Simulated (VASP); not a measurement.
## Mo4S8NO: single point with PBE

The system is Mo4S8NO, a slab with vacuum.

```
S Mo N O
1.0
     6.32600    0.00000    0.00000
    -3.16300    5.47848    0.00000
     0.00000    0.00000   22.16349
S Mo N O
8 4 1 1
Direct
  0.66667 0.33333 0.36095
  0.66667 0.83333 0.36095
  0.16667 0.33333 0.36095
  0.16667 0.83333 0.36095
  0.66667 0.33333 0.49647
  0.66667 0.83333 0.49647
  0.16667 0.33333 0.49647
  0.16667 0.83333 0.49647
  0.33333 0.16667 0.42873
  0.33333 0.66667 0.42873
  0.83333 0.16667 0.42873
  0.83333 0.66667 0.42873
  0.16667 0.83333 0.61649
  0.16667 0.83333 0.66882
```

* Program: VASP 6.6.1
* Task: single point
* Functional: PBE
* Potentials or basis: VASP PAW PBE potentials, release 64 (S, Mo_sv, N, O)
* Cutoff: 520 eV
* k mesh: 5 × 5 × 1
* Occupations: fermi-dirac, width 0.05 eV
* Spin: no spin polarisation

The largest force is 1.403 eV/Å. The band gap on the k mesh is zero (an odd number of electrons rules out a gap without spin polarisation).

Forces in eV/Å, atoms in the order of the input:
```
S   -0.002  0.001 -1.366
S    0.000 -0.002 -1.366
S    0.002  0.001 -1.366
S    0.000  0.000 -1.402
S    0.013 -0.007  1.403
S    0.000  0.015  1.403
S   -0.013 -0.007  1.403
S    0.000  0.000  0.479
Mo   0.000 -0.049 -0.062
Mo  -0.043  0.025 -0.062
Mo   0.000  0.000 -0.008
Mo   0.043  0.025 -0.062
N    0.000  0.000  0.197
O    0.000  0.000  0.809
```

Levels at points of the mesh, in eV from the Fermi level:
| k point | band 53 | band 54 | band 55 | band 56 | band 57 | band 58 | band 59 | band 60 | band 61 | band 62 |
| --- | --- | --- | --- | --- | --- | --- | --- | --- | --- | --- |
| (0.00, 0.00, 0.00) | -2.25 | -1.76 | -1.76 | -1.72 | -0.89 | 0.07 | 0.07 | 1.15 | 1.15 | 1.15 |

It took 15 min on 1 thread of Intel(R) Xeon(R) Processor (Emerald Rapids), on a shared host, peak memory 0.94 GiB.

Caveat: the standard files for N, O and F lose accuracy on very short bonds; an odd number of electrons without spin polarisation forces a metal; a magnetic or distorted state may lie lower.
